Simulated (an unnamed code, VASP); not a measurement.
Ir in VASP and in the unnamed code

File INCAR:

```
PREC = Accurate ; ENCUT = 520
EDIFF = 1E-6 ; ISMEAR = 0
SIGMA = 0.1 ; LREAL = False
LASPH = True ; NELM = 100
ALGO = Normal ; ISIF = 2
LWAVE = False ; LCHARG = False
LDIPOL = True ; IDIPOL = 3
DIPOL = 0.5 0.5 0.453 ; GGA = PE
NBANDS = 66
```

The input KPOINTS:

```
regular mesh
0
Gamma
  4 4 1
```

Contents of POSCAR:

```
Ir
1.0
    5.4739356049      0.0000000000      0.0000000000
   -2.7369678025      4.7405672926      0.0000000000
    0.0000000000      0.0000000000     22.4694497056
Ir
12
Direct
    0.3333333333      0.1666666667      0.3560389820
    0.3333333333      0.6666666667      0.3560389820
    0.8333333333      0.1666666667      0.3560389820
    0.8333333333      0.6666666667      0.3560389820
    0.6665971620      0.3331812457      0.4528597459
    0.6668679225      0.8335638368      0.4526602675
    0.1666796366      0.3333493588      0.4529550739
    0.1667182154      0.8335636803      0.4526608265
    0.0000080210      0.5003636153      0.5495524995
   -0.0003413896     -0.0007260839      0.5498336458
    0.5003922084      0.5003659077      0.5495491088
    0.5001777957      0.0003316472      0.5494525824
```

Input for the unnamed code:

```yaml
crystal:
  lattice:
    - [5.4739356049, 0.0, 0.0]
    - [-2.7369678025, 4.7405672926, 0.0]
    - [0.0, 0.0, 22.4694497056]
  atoms:
    - { symbol: Ir, position: [0.3333333333, 0.1666666667, 0.356038982] }
    - { symbol: Ir, position: [0.3333333333, 0.6666666667, 0.356038982] }
    - { symbol: Ir, position: [0.8333333333, 0.1666666667, 0.356038982] }
    - { symbol: Ir, position: [0.8333333333, 0.6666666667, 0.356038982] }
    - { symbol: Ir, position: [0.666597162, 0.3331812457, 0.4528597459] }
    - { symbol: Ir, position: [0.6668679225, 0.8335638368, 0.4526602675] }
    - { symbol: Ir, position: [0.1666796366, 0.3333493588, 0.4529550739] }
    - { symbol: Ir, position: [0.1667182154, 0.8335636803, 0.4526608265] }
    - { symbol: Ir, position: [8.021e-06, 0.5003636153, 0.5495524995] }
    - { symbol: Ir, position: [-0.0003413896, -0.0007260839, 0.5498336458] }
    - { symbol: Ir, position: [0.5003922084, 0.5003659077, 0.5495491088] }
    - { symbol: Ir, position: [0.5001777957, 0.0003316472, 0.5494525824] }
basis:
  ecutwfc: 420
kpoints:
  mp_grid: { grid: [4, 4, 1] }
hamiltonian:
  xc: pbe
scf:
  occupations: { method: gaussian, width: 0.1 }
output:
  forces: true
  eigenvalues: true
  write_density: true
  volumetric_format: npy
efield:
  axis: 3
  dipole_correction: true
  ramp_width: 0.04
```

Alike in both runs: task single point; functional PBE; k mesh 4 × 4 × 1; occupations gaussian, width 0.1 eV; no spin polarisation.

|  | VASP | unnamed code |
| --- | --- | --- |
| version | VASP 6.6.1 | unnamed code |
| potentials or method | VASP PAW PBE potentials, release 64 (Ir) | scalar-relativistic, plane waves, PAW |
| plane-wave cutoff (eV) | 520 | 420 |
| valence electrons in the cell | 108 | 204 |

```csv
,VASP,unnamed code,unnamed code less VASP
gap on the k mesh at the Fermi level (eV),none,none,-
rms of the force components (eV/Å),0.025,0.020,-0.0054
```

Atom by atom the forces differ by 0.018 eV/Å (rms over components). A gap of «none» marks a metal or a gap that the smearing closes. VASP's potentials hold 108 valence electrons a cell and the unnamed code's 204, so a difference there can come from the potentials and not from the codes. The unnamed code's warnings: near symmetry operation missed by atoms.

Spin-orbit coupling is off throughout.

How long it took:

|  | VASP | unnamed code |
| --- | --- | --- |
| wall time | not given | 6.5 s |
| run on | 1 core | 4 threads |
| processor | Intel Xeon Platinum 8488C (Sapphire Rapids) | AMD EPYC 9R45 (Zen 5) |
| launch command | `mpirun -np 1 vasp_std > vasp.out` | `dft run input.yaml --threads 4 --pin off --max-ram 10240MiB --backend cpu --events-out ev --progress --plain --runs-dir out` |

Each run was timed once on a shared host, so it is rough. A run may also have computed things that aren't shown. The unnamed code was a development build.
